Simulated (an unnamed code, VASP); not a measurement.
**One calculation of Fe, two programs**

Contents of INCAR:

```
SYSTEM = Fe
ALGO = Normal
EDIFF = 1E-6
ENCUT = 600
GGA_COMPAT = .FALSE.
ISIF = 2
ISMEAR = -1
ISPIN = 2
LASPH = .TRUE.
LCHARG = .TRUE.
LELF = .TRUE.
LMAXMIX = 4
LORBIT = 11
LREAL = .FALSE.
LVHAR = .TRUE.
LWAVE = .FALSE.
MAGMOM = 1.988
NBANDS = 18
NELM = 200
PREC = Accurate
SIGMA = 0.05
```

KPOINTS

```
k-points
0
G
  16 16 16
  0 0 0
```

The input POSCAR:

```
Fe
1.0
   -1.3745984210      1.3745984210      1.3745984210
    1.3745984210     -1.3745984210      1.3745984210
    1.3745984210      1.3745984210     -1.3745984210
Fe
1
Direct
    0.0000000000      0.0000000000      0.0000000000
```

Input for the unnamed code:

```yaml
crystal:
  lattice:
    - [-1.374598421, 1.374598421, 1.374598421]
    - [1.374598421, -1.374598421, 1.374598421]
    - [1.374598421, 1.374598421, -1.374598421]
  atoms:
    - { symbol: Fe, position: [0.0, 0.0, 0.0], spin: 1.988 }
hamiltonian:
  xc: lda
  pseudopotentials:
    kind: paw
    paw:
      Fe: "pseudopotentials/Fe.paw"
basis:
  ecutwfc: 420
  fft_grid_basis: typed
kpoints:
  mp_grid: { grid: [16, 16, 16], shift: [0, 0, 0] }
magnetization:
  spin_polarized: true
scf:
  occupations: { method: fermi_dirac, width: 0.05 }
  lower_state_search: "off"
output:
  stress: true
  write_density: true
  write_potential: true
  elf: true
  volumetric_format: npy
```

Alike in both runs: task single point; functional LDA; k mesh 16 × 16 × 16; occupations fermi-dirac, width 0.05 eV; collinear spin.

```csv
,VASP,unnamed code
version,VASP 6.6.1,unnamed code
potentials or method,"VASP PAW LDA potentials, release 64 (Fe_sv), cutoff 600 eV","plane waves (420 eV) with PAW, scalar-relativistic"
valence electrons in the cell,16,16
```

|  | VASP | unnamed code | unnamed code less VASP |
| --- | --- | --- | --- |
| pressure (GPa) | -4.5 | 0.1 | +4.55 |
| net moment per atom (μB) | 1.93 | 1.98 | +0.044 |
| size of the moment on the site where the two differ most (μB) | 1.89 | 1.97 | +0.080 |

LDA's correlation is that of Perdew and Zunger in VASP and of Perdew and Wang (1992) in the unnamed code. Site moments also hang on the region over which each program counts them. One of these differences is far larger than is usual between the two programs; its cause wasn't traced.

Cost of the runs:

|  | unnamed code | VASP |
| --- | --- | --- |
| wall time | 2.8 s | not given |
| run on | 2 threads | 1 core |
| processor | Arm Neoverse V1 | Intel Xeon Platinum 8559C (Emerald Rapids) |
| launch command | `dft run input.yaml --threads 2 --pin off --max-ram 5120MiB --backend cpu --events-out ev --progress --plain --runs-dir out` | `mpirun -np 1 vasp_std > vasp.out` |

Each run was timed once on a shared host, so it is rough. A time includes anything else that the run computed. The unnamed code was a development build. These times show the scale of the cost.
